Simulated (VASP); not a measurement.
Crystal: LiMgBN2.

```
Li Mg B N
1.0
    -1.90966    1.90966    4.44352
     1.90966   -1.90966    4.44352
     1.90966    1.90966   -4.44352
Li Mg B N
1 1 1 2
Direct
  0.25000 0.75000 0.50000
  0.75000 0.25000 0.50000
  0.50000 0.50000 0.00000
  0.65126 0.65126 0.00000
  0.34874 0.34874 0.00000
```

Base run:

- Program: VASP 6.6.1
- Functional: PBE
- Potentials or basis: VASP PAW PBE potentials, release 64 (Li_sv, Mg, B, N)
- Cutoff: 750 eV
- k mesh: 6 × 6 × 6
- Occupations: gaussian, width 0.01 eV
- Spin: no spin polarisation

Its results: band gap on the k mesh 2.60 eV (least direct gap 3.54 eV); pressure -0.5 GPa; largest force 0.066 eV/Å.

Question: The run is repeated on the same cell with these changes: k mesh from 6 × 6 × 6 to 3 × 3 × 4. What comes out?

Answer: Band gap on the k mesh 2.71 eV (least direct gap 3.86 eV); pressure -0.5 GPa; largest force 0.064 eV/Å.

Caveats: some runs use coarse meshes.

A k mesh can miss the band edges.

Timing: of two timed runs behind this (PBE single point; inputs of 5 atoms), the shorter needed 73 s of wall time and the longer 2 min, on one MPI rank of Intel Xeon (Emerald Rapids). Launch command: `mpirun -np 1 vasp_std > vasp.out`. The hosts were shared, so the times are rough.
